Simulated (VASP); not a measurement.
A run of VASP 6.6.1:

Contents of INCAR:

```
SYSTEM = Ca3AsP
ALGO = Normal ; EDIFF = 1E-6
ENCUT = 500 ; GGA = PE
GGA_COMPAT = .False. ; ISIF = 2
ISMEAR = 0 ; LASPH = .True.
LCHARG = .False. ; LREAL = .False.
LWAVE = .False. ; NBANDS = 28
NELM = 120 ; PREC = Accurate
SIGMA = 0.05
```

Contents of KPOINTS:

```
k-points
0
Gamma
  4 4 4
  0 0 0
```

Contents of POSCAR:

```
Ca3AsP
1.0
    5.8989218224      0.0000000000      0.0000000000
    0.0000000000      5.8989218224      0.0000000000
    0.0000000000      0.0000000000      5.8989218224
P As Ca
1 1 3
Direct
    0.0000000000      0.0000000000      0.0000000000
    0.5000000000      0.5000000000      0.5000000000
    0.5000000000      0.5000000000      0.0000000000
    0.5000000000      0.0000000000      0.5000000000
    0.0000000000      0.5000000000      0.5000000000
```

Potentials or basis: VASP PAW PBE potentials, release 64 (P, As, Ca_sv).

The run is started by

```bash
$ cat potpaw_PBE.64/P/POTCAR potpaw_PBE.64/As/POTCAR potpaw_PBE.64/Ca_sv/POTCAR > POTCAR
$ mpirun -np 1 vasp_std > vasp.out
```

Hardware: 1 thread of Intel Xeon 8481C, with other jobs on the host.

Problem. Estimate the wall time of this run.

Solution. Run time: 72 s on 1 thread of Intel Xeon 8481C, with other jobs on the host, peak memory 0.34 GiB. Counts: scf iterations 14, k points 10.
